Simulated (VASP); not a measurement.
# CoH3 (Fm-3m) in VASP: further runs

CoH3 is run at these levels: PBE; tasks: single point.

Program: VASP 6.6.1. These are calculated values, not measurements. Logs are shortened: lines on timing, memory, paths and dates and some standing lists are left out, and cuts for length are marked.

### 1 The cell of the first run

The structure is cubic, space group Fm-3m (No. 225). The conventional cell has a = 4.165 Å, b = 4.165 Å, c = 4.165 Å, α = 90.00°, β = 90.00°, γ = 90.00°. Co (site symmetry m-3m) has 14 H at 1.80 to 2.08 Å within 2.4 Å. Within 2.4 Å of H (site symmetry -43m) lie 4 Co at 1.80 Å and 10 H at 1.80 to 2.08 Å. H (site symmetry m-3m) has 8 H at 1.80 Å and 6 Co at 2.08 Å within 2.4 Å.

The cell was generated, and may not be a known phase.

### 2 Single point, PBE, collinear spin, ferromagnetic start

INCAR

```
SYSTEM = CoH3
  PREC = Accurate
  ENCUT = 520
  EDIFF = 1E-6
  ISMEAR = 0
  SIGMA = 0.1
  LREAL = .False.
  LASPH = .True.
  NELM = 150
  ALGO = Normal
  ISIF = 2
  LWAVE = .False.
  LCHARG = .True.
  ISPIN = 2
  MAGMOM = 3 0 0 0
  LORBIT = 11
  LMAXMIX = 4
  GGA = PE
  LELF = .True.
  LVHAR = .True.
  NBANDS = 18
```

KPOINTS

```
regular mesh
0
Gamma
  6 6 6
  0 0 0
```

POSCAR

```
CoH3
1.0
    0.0000000000      2.0825338505      2.0825338505
    2.0825338505      0.0000000000      2.0825338505
    2.0825338505      2.0825338505      0.0000000000
Co H
1 3
Direct
    0.0000000000      0.0000000000      0.0000000000
    0.2500000000      0.2500000000      0.2500000000
    0.7500000000      0.7500000000      0.7500000000
    0.5000000000      0.5000000000      0.5000000000
```

Potentials or basis: VASP PAW PBE potentials, release 64 (Co, H).

Command:

```
cat potpaw_PBE.64/Co/POTCAR potpaw_PBE.64/H/POTCAR > POTCAR
mpirun -np 1 vasp_std > vasp.out
```

OUTCAR:

```text
SYSTEM = CoH3
   PREC = Accurate
   ENCUT = 520
   EDIFF = 1E-6
   ISMEAR = 0
   LREAL = .False.
   LASPH = .True.
   NELM = 150
   ISIF = 2
   ISPIN = 2
   LORBIT = 11
   GGA = PE

 ion  position               nearest neighbor table
   1  0.000  0.000  0.000-   3 1.80   3 1.80   3 1.80   2 1.80   3 1.80   2 1.80   2 1.80   2 1.80

   2  0.250  0.250  0.250-   1 1.80   1 1.80   1 1.80   1 1.80
   3  0.750  0.750  0.750-   1 1.80   1 1.80   1 1.80   1 1.80
   4  0.500  0.500  0.500-

  LATTYP: Found a face centered cubic cell.
 ALAT       =     4.1650677010

  Lattice vectors:

 A1 = (   0.0000000000,   2.0825338505,   2.0825338505)
 A2 = (   2.0825338505,   0.0000000000,   2.0825338505)
 A3 = (   2.0825338505,   2.0825338505,   0.0000000000)

Analysis of symmetry for initial positions (statically):
=====================================================================
 Subroutine PRICEL returns:
 Original cell was already a primitive cell.

 Routine SETGRP: Setting up the symmetry group for a
 face centered cubic supercell.

 Subroutine GETGRP returns: Found 48 space group operations
 (whereof 48 operations were pure point group operations)
 out of a pool of 48 trial point group operations.

The static configuration has the point symmetry O_h .

Analysis of symmetry for dynamics (positions and initial velocities):
=====================================================================
 Subroutine PRICEL returns:
 Original cell was already a primitive cell.

 Routine SETGRP: Setting up the symmetry group for a
 face centered cubic supercell.

 Subroutine GETGRP returns: Found 48 space group operations
 (whereof 48 operations were pure point group operations)
 out of a pool of 48 trial point group operations.

The dynamic configuration has the point symmetry O_h .

Analysis of structural, dynamic, and magnetic symmetry:
=====================================================================
 Subroutine PRICEL returns:
 Original cell was already a primitive cell.

 Routine SETGRP: Setting up the symmetry group for a
 face centered cubic supercell.

 Subroutine GETGRP returns: Found 48 space group operations
 (whereof 48 operations were pure point group operations)
 out of a pool of 48 trial point group operations.

The overall configuration has the point symmetry O_h .

 Subroutine INISYM returns: Found 48 space group operations
 (whereof 48 operations are pure point group operations),
 and found     1 'primitive' translations

----------------------------------------------------------------------------------------

                                     Primitive cell

  volume of cell :      18.0637

  direct lattice vectors                    reciprocal lattice vectors
     0.000000000  2.082533850  2.082533850    -0.240092136  0.240092136  0.240092136
     2.082533850  0.000000000  2.082533850     0.240092136 -0.240092136  0.240092136
     2.082533850  2.082533850  0.000000000     0.240092136  0.240092136 -0.240092136

  length of vectors
     2.945147615  2.945147615  2.945147615     0.415851778  0.415851778  0.415851778

  position of ions in fractional coordinates (direct lattice)
     0.000000000  0.000000000  0.000000000
     0.250000000  0.250000000  0.250000000
     0.750000000  0.750000000  0.750000000
     0.500000000  0.500000000  0.500000000

  ion indices of the primitive-cell ions
   primitive index   ion index
                 1           1
                 2           2
                 3           3
                 4           4

----------------------------------------------------------------------------------------

 KPOINTS: regular mesh

Automatic generation of k-mesh.
 Grid dimensions read from file:
 generate k-points for:    6    6    6

 Generating k-lattice:

  Cartesian coordinates                     Fractional coordinates (reciprocal lattice)
    -0.040015356  0.040015356  0.040015356     0.166666667  0.000000000  0.000000000
     0.040015356 -0.040015356  0.040015356     0.000000000  0.166666667  0.000000000
     0.040015356  0.040015356 -0.040015356     0.000000000  0.000000000  0.166666667

  Length of vectors
     0.069308630  0.069308630  0.069308630

  Shift w.r.t. Gamma in fractional coordinates (k-lattice)
     0.000000000  0.000000000  0.000000000

 Subroutine IBZKPT returns following result:
 ===========================================

 Found     16 irreducible k-points:

 Following reciprocal coordinates:
            Coordinates               Weight
  0.000000  0.000000  0.000000      1.000000
  0.166667  0.000000  0.000000      8.000000
  0.333333  0.000000  0.000000      8.000000
  0.500000  0.000000  0.000000      4.000000
  0.166667  0.166667  0.000000      6.000000
  0.333333  0.166667  0.000000     24.000000
[... 8 lines left out ...]
 -0.333333  0.333333  0.166667     24.000000
 -0.333333  0.500000  0.166667     12.000000
   k-points           NKPTS =     16   k-points in BZ     NKDIM =     16   number of bands    NBANDS=     18
   number of dos      NEDOS =    301   number of ions     NIONS =      4
   total plane-waves  NPLWV =  13824
   dimension x,y,z NGX =    24 NGY =   24 NGZ =   24
   dimension x,y,z NGXF=    48 NGYF=   48 NGZF=   48
   ions per type =               1   3
   NGX,Y,Z   is equivalent  to a cutoff of  13.55, 13.55, 13.55 a.u.
   NGXF,Y,Z  is equivalent  to a cutoff of  27.09, 27.09, 27.09 a.u.
 SYSTEM =  CoH3
   PREC   = accura    normal or accurate (medium, high low for compatibility)
   ISTART =      0    job   : 0-new  1-cont  2-samecut
   ICHARG =      2    charge: 1-file 2-atom 10-const
   ISPIN  =      2    spin polarized calculation?
   LNONCOLLINEAR =      F non collinear calculations
   LSORBIT =      F    spin-orbit coupling
   LASPH  =      T    aspherical Exc in radial PAW
   ENCUT  =  520.0 eV  38.22 Ry    6.18 a.u.   5.48  5.48  5.48*2*pi/ulx,y,z
   NELM   =    150;   NELMIN=  2; NELMDL= -5     # of ELM steps
   EDIFF  = 0.1E-05   stopping-criterion for ELM
   LREAL  =      F    real-space projection
   EDIFFG = 0.1E-04   stopping-criterion for IOM
   NSW    =      0    number of steps for IOM
   IBRION =     -1    ionic relax: 0-MD 1-quasi-New 2-CG
   NFREE  =      0    steps in history (QN), initial steepest desc. (CG)
   ISIF   =      2    stress and relaxation
   ISYM   =      2    0-nonsym 1-usesym 2-fastsym
   POTIM  = 0.5000    time-step for ionic-motion
   TEBEG  =    0.0;   TEEND  =   0.0 temperature during run
   PSTRESS=    0.0 pullay stress
   NELECT =      12.0000    total number of electrons
   NUPDOWN=      -1.0000    fix difference up-down
   EMIN   =  10.00;   EMAX   =-10.00  energy-range for DOS
   EFERMI =   0.00;   METHOD = LEGACY
   ISMEAR =     0;   SIGMA  =   0.10  broadening in eV -4-tet -1-fermi 0-gaus
   EFERMI_NEDOS =   21; number of points for ismear=-14 and -15
   IALGO  =     38    algorithm
   IMIX   =      4    mixing-type and parameters
     AMIX     =   0.40;   BMIX     =  1.00
     AMIX_MAG =   1.60;   BMIX_MAG =  1.00
  volume/ion in A,a.u.               =       4.52        30.47
  Fermi-wavevector in a.u.,A,eV,Ry     =   1.428455  2.699388 27.762459  2.040483
  Thomas-Fermi vector in A             =   2.548515
   LORBIT       =     11    0 simple, 1 ext, 2 COOP (PROOUT), +10 PAW based schemes
   GGA     = PE    functional components
   LHFCALC =     F    Hartree Fock is set to
   AEXX    =    0.0000 exact exchange contribution
   IVDW    =     0    specifies the selected vdW correction
   LEPSILON=     F    determine dielectric tensor
   LRPA    =     F    only Hartree local field effects (RPA)
 spin polarized calculation
 Gauss-broadening in eV      SIGMA  =   0.10
  energy-cutoff  :      520.00
  volume of cell :       18.06
 maximum number of plane-waves:       531
 NGX is ok and might be reduce to    24
   NGX = 11   NGY = 11   NGZ = 11

 number of electron      11.9999999 magnetization      -0.0235968

 number of electron      11.9999999 magnetization       0.0011867

 Free energy of the ion-electron system (eV)
  ---------------------------------------------------
  ext. energy  EPLUGINS =         0.00000000
  ---------------------------------------------------
  free energy    TOTEN  =       -15.28347977 eV

  energy without entropy =      -15.28347976  energy(sigma->0) =      -15.28347977

 E-fermi :   8.9863     XC(G=0): -12.7155

 val. band max:        8.6243786533   @ k =  -0.3333   0.3333   0.0000
 cond. band min:       9.3548816740   @ k =  -0.3333   0.3333   0.0000
 fundamental gap:      0.7305030207
 Fermi energy:         8.9862546421

 spin component 1

 k-point     1 :       0.0000    0.0000    0.0000
  band No.  band energies     occupation
      1      -6.0524      1.00000
      2       6.3319      1.00000
      3       6.3319      1.00000
      4       6.3319      1.00000
      5       7.3675      1.00000
      6       7.3675      1.00000
[... 312 lines left out ...]
      4       7.2496      1.00000
      5       7.9293      1.00000
      6       8.5284      1.00000
[... 10 lines left out ...]
     17      40.9394      0.00000
     18      42.1142      0.00000
 Fermi energy:         8.9862546421

 spin component 2

 k-point     1 :       0.0000    0.0000    0.0000
  band No.  band energies     occupation
      1      -6.0523      1.00000
      2       6.3332      1.00000
      3       6.3332      1.00000
      4       6.3332      1.00000
      5       7.3686      1.00000
      6       7.3686      1.00000
[... 313 lines left out ...]
      5       7.9309      1.00000
      6       8.5298      1.00000
[... 10 lines left out ...]
     17      40.9398      0.00000
     18      42.1145      0.00000

------------------------ aborting loop because EDIFF is reached ----------------------------------------

  FORCE on cell =-STRESS in cart. coord.  units (eV):
  Direction    XX          YY          ZZ          XY          YZ          ZX
  --------------------------------------------------------------------------------------
  -------------------------------------------------------------------------------------
  Total       -0.0330901     -0.0330901     -0.0330901      0.0000000     -0.0000000      0.0000000
  in kB       -2.9349650     -2.9349650     -2.9349650      0.0000000     -0.0000000      0.0000000
  external PRESSURE =      -2.9349650 kB  Pullay stress =       0.0000000 kB

 VOLUME and BASIS-vectors are now :
 -----------------------------------------------------------------------------
  energy-cutoff  :      520.00
  volume of cell :       18.06
      direct lattice vectors                 reciprocal lattice vectors
     0.000000000  2.082533850  2.082533850    -0.240092136  0.240092136  0.240092136
     2.082533850  0.000000000  2.082533850     0.240092136 -0.240092136  0.240092136
     2.082533850  2.082533850  0.000000000     0.240092136  0.240092136 -0.240092136

 POSITION                                       TOTAL-FORCE (eV/Angst)
 -----------------------------------------------------------------------------------
      0.00000      0.00000      0.00000         0.000000      0.000000      0.000000
      1.04127      1.04127      1.04127        -0.000000     -0.000000     -0.000000
      3.12380      3.12380      3.12380        -0.000000     -0.000000     -0.000000
      2.08253      2.08253      2.08253         0.000000      0.000000      0.000000
 -----------------------------------------------------------------------------------
    total drift:                               -0.000000     -0.000000     -0.000000

  FREE ENERGIE OF THE ION-ELECTRON SYSTEM (eV)
  ---------------------------------------------------
  free  energy   TOTEN  =       -15.2834797745 eV

  energy  without entropy=      -15.2834797561  energy(sigma->0) =      -15.28347977

 total charge

# of ion       s       p       d       tot
------------------------------------------
    1        0.308   0.476   7.647   8.431
    2        0.502   0.032   0.000   0.533
    3        0.502   0.032   0.000   0.533
    4        0.401   0.027   0.000   0.428
--------------------------------------------------
tot          1.713   0.566   7.647   9.925

 magnetization (x)

# of ion       s       p       d       tot
------------------------------------------
    1       -0.000  -0.000   0.000   0.000
    2       -0.000  -0.000   0.000  -0.000
    3       -0.000  -0.000   0.000  -0.000
    4       -0.000  -0.000   0.000  -0.000
--------------------------------------------------
tot         -0.000  -0.000   0.000   0.000
```

It took 7.2 s on 1 thread of Intel Xeon 6975P-C (Granite Rapids), shared host; peak memory 0.15 GiB.

What came out:

```yaml
Free_energy: -15.2835 eV
Pressure: -0.3 GPa
Band_gap_on_the_k_mesh: 0.73 eV
Net_moment: 0.00 μB per cell
Valence_electrons_inside_the_program's_atomic_spheres: Co 8.43; H 0.53, 0.43 (each value once)
```

Levels at points of the mesh, in eV from the valence-band top:
Spin up:
| k point | band 3 | band 4 | band 5 | band 6 | band 7 | band 8 | band 9 | band 10 |
| --- | --- | --- | --- | --- | --- | --- | --- | --- |
| (0.00, 0.00, 0.00) | -2.29 | -2.29 | -1.26 | -1.26 | 1.60 | 5.33 | 14.74 | 14.74 |
| (0.50, 0.00, 0.00) | -2.32 | -2.32 | -0.79 | -0.79 | 0.92 | 1.66 | 12.05 | 12.76 |
| (0.50, 0.50, 0.00) | -6.47 | -0.74 | -0.70 | -0.70 | 1.70 | 4.88 | 5.56 | 5.56 |
Spin down:
| k point | band 4 | band 5 | band 6 | band 7 | band 8 | band 9 |
| --- | --- | --- | --- | --- | --- | --- |
| (0.00, 0.00, 0.00) | -2.29 | -1.26 | -1.26 | 1.60 | 5.33 | 14.74 |
| (0.50, 0.00, 0.00) | -2.32 | -0.79 | -0.79 | 0.92 | 1.66 | 12.05 |
| (0.50, 0.50, 0.00) | -0.74 | -0.69 | -0.69 | 1.70 | 4.88 | 5.56 |

Caveat: the k points lie up to 0.44 Å⁻¹ apart; the moments typed at the start vanished in this run. A k mesh can miss the band edges.

### 3 Single point, PBE

INCAR

```
PREC = Accurate
ENCUT = 520
EDIFF = 1E-7
ISMEAR = 0
SIGMA = 0.02
LREAL = F
LASPH = T
NELM = 60
ALGO = Normal
ISIF = 2
LWAVE = F
LCHARG = T
GGA = PE
LELF = T
LVHAR = T
NBANDS = 14
```

KPOINTS

```
Automatic mesh
0
Gamma
  12 12 12
```

POSCAR

```
CoH3
1.0
    0.0000000000      2.0823481189      2.0823481189
    2.0823481189      0.0000000000      2.0823481189
    2.0823481189      2.0823481189      0.0000000000
Co H
1 3
Direct
    0.0000000000      0.0000000000      0.0000000000
    0.2500000000      0.2500000000      0.2500000000
    0.7500000000      0.7500000000      0.7500000000
    0.5000000000      0.5000000000      0.5000000000
```

Potentials or basis: VASP PAW PBE potentials, release 64 (Co, H).

Command:

```
cat potpaw_PBE.64/Co/POTCAR potpaw_PBE.64/H/POTCAR > POTCAR
mpirun -np 1 vasp_std > vasp.out
```

Wall time 8.1 s (1 thread of Intel Xeon 6975P-C (Granite Rapids), shared host); peak memory 0.15 GiB.

The run converged. Its results:

| Property | Result |
| --- | --- |
| Free energy | -15.2791 eV |
| Pressure | -0.3 GPa |
| Band gap on the k mesh | zero (bands 6 and 7 overlap by 0.03 eV) |

Levels at points of the mesh, in eV from the Fermi level:
| k point | band 4 | band 5 | band 6 | band 7 | band 8 | band 9 |
| --- | --- | --- | --- | --- | --- | --- |
| (0.00, 0.00, 0.00) | -2.92 | -1.89 | -1.89 | 0.97 | 4.69 | 14.11 |
| (0.50, 0.00, 0.00) | -2.95 | -1.42 | -1.42 | 0.29 | 1.03 | 11.42 |
| (0.50, 0.50, 0.00) | -1.37 | -1.32 | -1.32 | 1.07 | 4.25 | 4.93 |

Caveat: the run has no spin polarisation. Spin polarisation is off, so any magnetic state and its effect on volume and gap are missing.

The gap in the log of VASP goes by the Fermi energy; the results here count the filled bands.